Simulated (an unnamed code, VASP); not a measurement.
# Sr in VASP and in the unnamed code

```
CELL_PARAMETERS angstrom
-2.49775 2.49775 2.35225
2.49775 -2.49775 2.35225
2.49775 2.49775 -2.35225
ATOMIC_POSITIONS crystal
Sr 0.00000 0.00000 0.00000
```

Change from the starting cell: strain +0.030 along x and y, -0.030 along z, atoms carried along.

Alike in both runs: task single point; functional LDA; k mesh 14 × 14 × 14; occupations gaussian, width 0.15 eV; no spin polarisation.

|  | VASP | unnamed code |
| --- | --- | --- |
| version | VASP 6.6.1 | unnamed code |
| potentials or method | VASP PAW LDA potentials, release 64 (Sr_sv) | scalar-relativistic, plane waves, PAW |
| plane-wave cutoff (eV) | 520 | 420 |
| valence electrons in the cell | 10 | 10 |

|  | VASP | unnamed code | unnamed code less VASP |
| --- | --- | --- | --- |
| gap on the k mesh at the Fermi level (eV) | none | none | - |
| pressure (GPa) | -2.0 | -2.0 | +0.01 |
| traceless stress, the component that is largest in VASP (GPa) | 0.08 | 0.07 | -0.007 |

LDA's correlation is that of Perdew and Zunger in VASP and of Perdew and Wang (1992) in the unnamed code. A gap of «none» marks a metal or a gap that the smearing closes.
